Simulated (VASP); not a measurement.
# HfS2 in VASP: single point with PBEsol+D4

Aim: the single point of HfS2 with PBEsol+D4.

Program: VASP 6.6.1. These are calculated values, not measurements. Logs are shortened: lines on timing, memory, paths and dates and some standing lists are left out, and cuts for length are marked.

### 1 The cell of the first run

The cell holds a slab with vacuum, 3 atoms: a = 3.525 Å, b = 3.525 Å, c = 24.720 Å, α = 90.00°, β = 90.00°, γ = 120.00°.

### 2 Single point, PBEsol+D4

File INCAR:

```
SYSTEM = HfS2
ALGO     = Normal         ! electronic algorithm
DIPOL    = 0.5 0.5 0.634
EDIFF    = 1E-6           ! SCF threshold, eV
ENCUT    = 400            ! plane-wave cutoff, eV
GGA      = PS             ! functional
GGA_COMPAT= .FALSE.      
IDIPOL   = 3            
ISIF     = 2              ! what is computed and relaxed
ISMEAR   = 0              ! smearing method
IVDW     = 13             ! dispersion correction
LASPH    = .TRUE.         ! aspherical terms in the spheres
LCHARG   = .TRUE.         ! write CHGCAR
LDIPOL   = .TRUE.       
LELF     = .TRUE.         ! ELF
LREAL    = .FALSE.        ! projectors in reciprocal space
LVACPOTAV= .TRUE.       
LVHAR    = .TRUE.       
LWAVE    = .FALSE.        ! write WAVECAR
NBANDS   = 18             ! bands
NELM     = 120            ! most SCF steps
NELMDL   = -8           
PREC     = Accurate       ! precision mode
SIGMA    = 0.04           ! smearing width, eV
```

File KPOINTS:

```
k-points
0
G
  12 12 1
  0 0 0
```

File POSCAR:

```
HfS2
1.0
    3.5248774977      0.0000000000      0.0000000000
   -1.7624387488      3.0526334582      0.0000000000
    0.0000000000      0.0000000000     24.7200000000
S Hf
2 1
Direct
    0.3333333333      0.6666666667      0.5738377217
    0.6666666667      0.3333333333      0.6935998167
    0.0000000000      0.0000000000      0.6340113666
```

Potentials or basis: VASP PAW PBE potentials, release 64 (S, Hf_pv).

Launch:

```
cat potpaw_PBE.64/S/POTCAR potpaw_PBE.64/Hf_pv/POTCAR > POTCAR
mpirun -np 1 vasp_std > vasp.out
```

OUTCAR:

```text
SYSTEM = HfS2
   EDIFF = 1E-6
   ENCUT = 400
   GGA = PS
   ISIF = 2
   ISMEAR = 0
   IVDW = 13
   LASPH = .TRUE.
   LREAL = .FALSE.
   NELM = 120
   NELMDL = -8
   PREC = Accurate

 ion  position               nearest neighbor table
   1  0.333  0.667  0.574-   3 2.52   3 2.52   3 2.52
   2  0.667  0.333  0.694-   3 2.51   3 2.51   3 2.51
   3  0.000  0.000  0.634-   2 2.51   2 2.51   2 2.51   1 2.52   1 2.52   1 2.52

  LATTYP: Found a hexagonal cell.
 ALAT       =     3.5248774977
 C/A-ratio  =     7.0130096765

  Lattice vectors:

 A1 = (   3.5248774977,   0.0000000000,   0.0000000000)
 A2 = (  -1.7624387488,   3.0526334582,   0.0000000000)
 A3 = (   0.0000000000,   0.0000000000,  24.7200000000)

Analysis of symmetry for initial positions (statically):
=====================================================================
 Subroutine PRICEL returns:
 Original cell was already a primitive cell.

 Routine SETGRP: Setting up the symmetry group for a
 hexagonal supercell.

 Subroutine GETGRP returns: Found  6 space group operations
 (whereof  6 operations were pure point group operations)
 out of a pool of 24 trial point group operations.

The static configuration has the point symmetry C_3v.

Analysis of symmetry for dynamics (positions and initial velocities):
=====================================================================
 Subroutine PRICEL returns:
 Original cell was already a primitive cell.

 Routine SETGRP: Setting up the symmetry group for a
 hexagonal supercell.

 Subroutine GETGRP returns: Found  6 space group operations
 (whereof  6 operations were pure point group operations)
 out of a pool of 24 trial point group operations.

The dynamic configuration has the point symmetry C_3v.

 Subroutine INISYM returns: Found  6 space group operations
 (whereof  6 operations are pure point group operations),
 and found     1 'primitive' translations

----------------------------------------------------------------------------------------

                                     Primitive cell

  volume of cell :     265.9911

  direct lattice vectors                    reciprocal lattice vectors
     3.524877498  0.000000000  0.000000000     0.283697802  0.163793003  0.000000000
    -1.762438749  3.052633458  0.000000000     0.000000000  0.327586005  0.000000000
     0.000000000  0.000000000 24.720000000     0.000000000  0.000000000  0.040453074

  length of vectors
     3.524877498  3.524877498 24.720000000     0.327586005  0.327586005  0.040453074

  position of ions in fractional coordinates (direct lattice)
     0.333333333  0.666666667  0.573837722
     0.666666667  0.333333333  0.693599817
     0.000000000  0.000000000  0.634011367

  ion indices of the primitive-cell ions
   primitive index   ion index
                 1           1
                 2           2
                 3           3

----------------------------------------------------------------------------------------

 KPOINTS: k-points

Automatic generation of k-mesh.
 Grid dimensions read from file:
 generate k-points for:   12   12    1

 Generating k-lattice:

  Cartesian coordinates                     Fractional coordinates (reciprocal lattice)
     0.023641484  0.013649417  0.000000000     0.083333333  0.000000000  0.000000000
     0.000000000  0.027298834  0.000000000     0.000000000  0.083333333  0.000000000
     0.000000000  0.000000000  0.040453074     0.000000000  0.000000000  1.000000000

  Length of vectors
     0.027298834  0.027298834  0.040453074

  Shift w.r.t. Gamma in fractional coordinates (k-lattice)
     0.000000000  0.000000000  0.000000000

 Subroutine IBZKPT returns following result:
 ===========================================

 Found     19 irreducible k-points:

 Following reciprocal coordinates:
            Coordinates               Weight
  0.000000  0.000000  0.000000      1.000000
  0.083333  0.000000  0.000000      6.000000
  0.166667  0.000000  0.000000      6.000000
  0.250000  0.000000  0.000000      6.000000
  0.333333  0.000000  0.000000      6.000000
  0.416667  0.000000  0.000000      6.000000
[... 11 lines left out ...]
  0.333333  0.250000  0.000000     12.000000
  0.333333  0.333333  0.000000      2.000000
   k-points           NKPTS =     19   k-points in BZ     NKDIM =     19   number of bands    NBANDS=     18
   number of dos      NEDOS =    301   number of ions     NIONS =      3
   total plane-waves  NPLWV =  93312
   dimension x,y,z NGX =    24 NGY =   24 NGZ =  162
   dimension x,y,z NGXF=    48 NGYF=   48 NGZF=  324
   ions per type =               2   1
   NGX,Y,Z   is equivalent  to a cutoff of  11.32, 11.32, 10.89 a.u.
   NGXF,Y,Z  is equivalent  to a cutoff of  22.64, 22.64, 21.79 a.u.
 SYSTEM =  HfS2
   PREC   = accura    normal or accurate (medium, high low for compatibility)
   ISTART =      0    job   : 0-new  1-cont  2-samecut
   ICHARG =      2    charge: 1-file 2-atom 10-const
   ISPIN  =      1    spin polarized calculation?
   LNONCOLLINEAR =      F non collinear calculations
   LSORBIT =      F    spin-orbit coupling
   LASPH  =      T    aspherical Exc in radial PAW
   ENCUT  =  400.0 eV  29.40 Ry    5.42 a.u.   5.75  5.75 40.31*2*pi/ulx,y,z
   NELM   =    120;   NELMIN=  2; NELMDL= -8     # of ELM steps
   EDIFF  = 0.1E-05   stopping-criterion for ELM
   LREAL  =      F    real-space projection
   EDIFFG = 0.1E-04   stopping-criterion for IOM
   NSW    =      0    number of steps for IOM
   IBRION =     -1    ionic relax: 0-MD 1-quasi-New 2-CG
   NFREE  =      0    steps in history (QN), initial steepest desc. (CG)
   ISIF   =      2    stress and relaxation
   ISYM   =      2    0-nonsym 1-usesym 2-fastsym
   POTIM  = 0.5000    time-step for ionic-motion
   TEBEG  =    0.0;   TEEND  =   0.0 temperature during run
   PSTRESS=    0.0 pullay stress
   NELECT =      22.0000    total number of electrons
   NUPDOWN=      -1.0000    fix difference up-down
   EMIN   =  10.00;   EMAX   =-10.00  energy-range for DOS
   EFERMI =   0.00;   METHOD = LEGACY
   ISMEAR =     0;   SIGMA  =   0.04  broadening in eV -4-tet -1-fermi 0-gaus
   EFERMI_NEDOS =   21; number of points for ismear=-14 and -15
   IALGO  =     38    algorithm
   IMIX   =      4    mixing-type and parameters
     AMIX     =   0.40;   BMIX     =  1.00
     AMIX_MAG =   1.60;   BMIX_MAG =  1.00
  volume/ion in A,a.u.               =      88.66       598.33
  Fermi-wavevector in a.u.,A,eV,Ry     =   0.713280  1.347904  6.922212  0.508768
  Thomas-Fermi vector in A             =   1.800876
   LORBIT       =      0    0 simple, 1 ext, 2 COOP (PROOUT), +10 PAW based schemes
   GGA     = PS    functional components
   LHFCALC =     F    Hartree Fock is set to
   AEXX    =    0.0000 exact exchange contribution
   IVDW    =    13    specifies the selected vdW correction
   LEPSILON=     F    determine dielectric tensor
   LRPA    =     F    only Hartree local field effects (RPA)
 non-spin polarized calculation
 Gauss-broadening in eV      SIGMA  =   0.04
  energy-cutoff  :      400.00
  volume of cell :      265.99
 maximum number of plane-waves:      4856
 NGX is ok and might be reduce to    24
   NGX = 11   NGY = 11   NGZ = 81

 number of electron      21.9999997 magnetization

 dipolmoment           0.000000      0.000000     -0.002839 electrons x Angstroem

 Free energy of the ion-electron system (eV)
  ---------------------------------------------------
  ext. energy  EPLUGINS =         0.00000000
  ---------------------------------------------------
  free energy    TOTEN  =       -24.00352246 eV

  energy without entropy =      -24.00352246  energy(sigma->0) =      -24.00352246

 E-fermi :  -3.5815     XC(G=0):  -2.7784

 val. band max:       -3.7705447900   @ k =   0.0000   0.0000   0.0000
 cond. band min:      -2.9325857169   @ k =   0.5000   0.0000   0.0000
 fundamental gap:      0.8379590731
 Fermi energy:        -3.5815317021

 k-point     1 :       0.0000    0.0000    0.0000
  band No.  band energies     occupation
      1     -34.3475      2.00000
      2     -34.2123      2.00000
      3     -34.2123      2.00000
      4     -16.9754      2.00000
      5     -15.5213      2.00000
      6      -8.3430      2.00000
[... 10 lines left out ...]
     17       1.8711      0.00000
     18       2.0231      0.00000

 k-point     2 :       0.0833    0.0000    0.0000
  band No.  band energies     occupation
      1     -34.3439      2.00000
      2     -34.2307      2.00000
      3     -34.2164      2.00000
      4     -16.8844      2.00000
      5     -15.5219      2.00000
      6      -8.2395      2.00000
[... 10 lines left out ...]
     17       1.8361      0.00000
     18       2.2025      0.00000

 k-point     3 :       0.1667    0.0000    0.0000
  band No.  band energies     occupation
      1     -34.3340      2.00000
      2     -34.2803      2.00000
      3     -34.2276      2.00000
      4     -16.6282      2.00000
      5     -15.5222      2.00000
      6      -7.9570      2.00000
[... 10 lines left out ...]
     17       2.3496      0.00000
     18       2.6338      0.00000

 k-point     4 :       0.2500    0.0000    0.0000
  band No.  band energies     occupation
      1     -34.3480      2.00000
      2     -34.3197      2.00000
      3     -34.2427      2.00000
      4     -16.2629      2.00000
      5     -15.5120      2.00000
      6      -7.7244      2.00000
[... 270 lines left out ...]
      4     -15.4805      2.00000
      5     -15.4223      2.00000
      6      -8.0826      2.00000
[... 10 lines left out ...]
     17       4.0482      0.00000
     18       4.3665      0.00000

 k-point    18 :       0.3333    0.2500    0.0000
  band No.  band energies     occupation
      1     -34.4297      2.00000
      2     -34.3526      2.00000
      3     -34.2879      2.00000
      4     -15.4485      2.00000
      5     -15.2722      2.00000
      6      -8.1790      2.00000
[... 10 lines left out ...]
     17       4.0681      0.00000
     18       4.5167      0.00000

 k-point    19 :       0.3333    0.3333    0.0000
  band No.  band energies     occupation
      1     -34.3972      2.00000
      2     -34.3961      2.00000
      3     -34.2862      2.00000
      4     -15.3571      2.00000
      5     -15.2997      2.00000
      6      -7.7988      2.00000
[... 10 lines left out ...]
     17       4.0851      0.00000
     18       5.3650      0.00000

------------------------ aborting loop because EDIFF is reached ----------------------------------------

  DFT-D4 for vdW energy calculation

  Edisp (eV):   -0.30718

  FORCE on cell =-STRESS in cart. coord.  units (eV):
  Direction    XX          YY          ZZ          XY          YZ          ZX
  --------------------------------------------------------------------------------------
  -------------------------------------------------------------------------------------
  Total       0.90949     0.90949    -0.33829     0.00000    -0.00000     0.00000
  in kB       5.47823     5.47823    -2.03768     0.00000    -0.00000     0.00000
  external pressure =        2.97 kB  Pullay stress =        0.00 kB

 VOLUME and BASIS-vectors are now :
 -----------------------------------------------------------------------------
  energy-cutoff  :      400.00
  volume of cell :      265.99
      direct lattice vectors                 reciprocal lattice vectors
     3.524877498  0.000000000  0.000000000     0.283697802  0.163793003  0.000000000
    -1.762438749  3.052633458  0.000000000     0.000000000  0.327586005  0.000000000
     0.000000000  0.000000000 24.720000000     0.000000000  0.000000000  0.040453074

 POSITION                                       TOTAL-FORCE (eV/Angst)
 -----------------------------------------------------------------------------------
     -0.00000      2.03509     14.18527        -0.000000     -0.000000      0.176846
      1.76244      1.01754     17.14579         0.000000      0.000000     -0.035585
      0.00000      0.00000     15.67276        -0.000000     -0.000000     -0.141262
 -----------------------------------------------------------------------------------
    total drift:                               -0.000000     -0.000000      0.000471

  FREE ENERGIE OF THE ION-ELECTRON SYSTEM (eV)
  ---------------------------------------------------
  free  energy   TOTEN  =       -24.3107033275 eV

  energy  without entropy=      -24.3107033275  energy(sigma->0) =      -24.31070333

 vacuum level on the upper side and lower side of the slab         2.327         2.375
```

Wall time 4.1 min (1 thread of AMD EPYC 7R13, shared host); peak memory 0.26 GiB.

Results:

```yaml
Free_energy: -24.3107 eV
Largest_force: 0.177 eV/Å
Band_gap_on_the_k_mesh: 0.84 eV (least direct gap 1.91 eV)
Dispersion_energy_per_atom: -0.102 eV
```

Forces in eV/Å, atoms in the order of the input:
```
S    0.000  0.000  0.177
S    0.000  0.000 -0.036
Hf   0.000  0.000 -0.141
```

Levels at points of the mesh, in eV from the valence-band top:
| k point | band 9 | band 10 | band 11 | band 12 | band 13 | band 14 |
| --- | --- | --- | --- | --- | --- | --- |
| (0.00, 0.00, 0.00) | -1.25 | 0.00 | 0.00 | 1.95 | 1.95 | 2.48 |
| (0.50, 0.00, 0.00) | -2.58 | -1.57 | -1.07 | 0.84 | 4.34 | 4.56 |

Caveat: the PAW data sets were made with another functional, which shifts forces and pressure a little; spin-orbit coupling is left out, which moves the levels of the heavy elements.
